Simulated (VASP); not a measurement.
A run of VASP 6.6.1:

File INCAR:

```
PREC = Accurate
ENCUT = 520
EDIFF = 1E-6
ISMEAR = -1
SIGMA = 0.01
LREAL = Auto
LASPH = T
NELM = 120
ALGO = Normal
ISIF = 2
LWAVE = F
LCHARG = T
GGA = PE
LELF = T
LVHAR = T
NBANDS = 88
NELECT = 138.0
GGA_COMPAT = F
```

The input KPOINTS:

```
Automatic mesh
0
Gamma
  1 1 1
```

POSCAR

```
Al14GaN16
1.0
    6.2595139100      0.0000000600      0.0000000000
   -3.1297570100      5.4208980300      0.0000000000
    0.0000000000      0.0000000000     10.0348065900
Ga N Al
1 16 14
Direct
    0.1749536846      0.3246993357      0.4277579205
    0.3340662176      0.1669909626      0.5079041588
    0.1573125707      0.3449319615      0.2140059184
    0.3391830187      0.1642487969      0.9331474320
    0.1657756023      0.3366956877      0.7149625591
    0.3404854462      0.6845395281      0.4313894803
    0.1521812463      0.8174221257      0.1778748782
    0.3406569977      0.6643033976      0.9474406821
    0.1651532487      0.8182721692      0.6956757898
    0.8154556927      0.1584951324      0.4307302748
    0.6884604147      0.3506075835      0.1760936780
    0.8383298124      0.1599507950      0.9469103280
    0.6841807807      0.3360730914      0.6956816693
    0.8345892148      0.6653100519      0.4410572302
    0.6663030340      0.8336810497      0.1903757669
    0.8339651172      0.6687107800      0.9346286763
    0.6678124186      0.8330228562      0.6871139905
    0.3336037222      0.1686866226      0.7246607032
    0.1765942430      0.3259707118      1.0095581723
    0.3285581276      0.6829840664      0.2380405620
    0.1661284854      0.8295025963      0.5025166110
    0.3324445745      0.6580221506      0.7538033675
    0.1715912177      0.8369805085      0.9981178920
    0.8191536032      0.1718674555      0.2373177777
    0.6716335230      0.3338295518      0.5023706192
    0.8443474819      0.1685344281      0.7535316134
    0.6670245729      0.3308322625      0.9968193119
    0.8378159094      0.6636001876      0.2377564509
    0.6657585825      0.8335474925      0.4934210695
    0.8366775617      0.6649106716      0.7481432684
    0.6706638448      0.8303340028      1.0002090135
```

Potentials or basis: VASP PAW PBE potentials, release 64 (Ga_d, N, Al).

Launch:

```bash
$ cat potpaw_PBE.64/Ga_d/POTCAR potpaw_PBE.64/N/POTCAR potpaw_PBE.64/Al/POTCAR > POTCAR
$ mpirun -np 1 vasp_gam > vasp.out
```

Hardware: 1 thread of Intel(R) Xeon(R) Processor (Emerald Rapids), on a shared host.

Task: How long does it take, and how much memory?

Result: Run time: 2 min on 1 thread of Intel(R) Xeon(R) Processor (Emerald Rapids), with other jobs on the host, peak memory 0.41 GiB. Counts: scf iterations 17, k points 1.
